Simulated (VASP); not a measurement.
## Zr4O: single point with PBE

Zr4O, a slab with vacuum:

```
Zr O
1.0
     3.23279    0.00000    0.00000
    -1.61639    2.79968    0.00000
     0.00000    0.00000   24.68207
Zr O
4 1
Direct
  0.66667 0.33333 0.16206
  0.33333 0.66667 0.26678
  0.66667 0.33333 0.37439
  0.33333 0.66667 0.47330
  0.83333 0.66667 0.56081
```

- Program: VASP 6.6.1
- Task: single point
- Functional: PBE
- Potentials or basis: VASP PAW PBE potentials, release 64 (Zr_sv, O)
- Cutoff: 520 eV
- k mesh: 9 × 9 × 1
- Occupations: gaussian, width 0.1 eV
- Spin: collinear spin, ferromagnetic start
- Starting moments: [0.0, 0.0, 0.0, 0.0, 2.0] μB
- Dipole correction: yes
- Further INCAR settings: ALGO = Normal; EDIFF = 1e-06; NBANDS = 39; NELMDL = -8

The largest force is 4.364 eV/Å. The net moment is 0.43 μB per cell and the site moments are Zr -0.18, +0.01, +0.03, -0.14; O +0.80 μB. The valence electrons inside the program's atomic spheres are Zr 9.77, 9.80, 9.84, 9.68; O 4.65.

Forces on the atoms (eV/Å):
```
Zr   0.000  0.001  0.522
Zr   0.000 -0.003 -0.516
Zr   0.000  0.022 -0.440
Zr   0.000 -0.063  4.364
O    0.000  0.043 -3.931
```

Levels at points of the mesh, in eV from the Fermi level:
Spin up:
```csv
k point,band 25,band 26,band 27,band 28,band 29,band 30
"(0.00, 0.00, 0.00)",-0.02,0.45,0.66,0.80,0.83,0.86
```
Spin down:
```csv
k point,band 23,band 24,band 25,band 26,band 27,band 28,band 29,band 30,band 31,band 32
"(0.00, 0.00, 0.00)",-0.24,0.19,0.42,0.52,0.70,0.78,0.84,0.85,0.95,0.95
```

Wall time 47 min on 1 thread of Intel Xeon 8259CL, with other jobs on the host, peak memory 0.6 GiB.
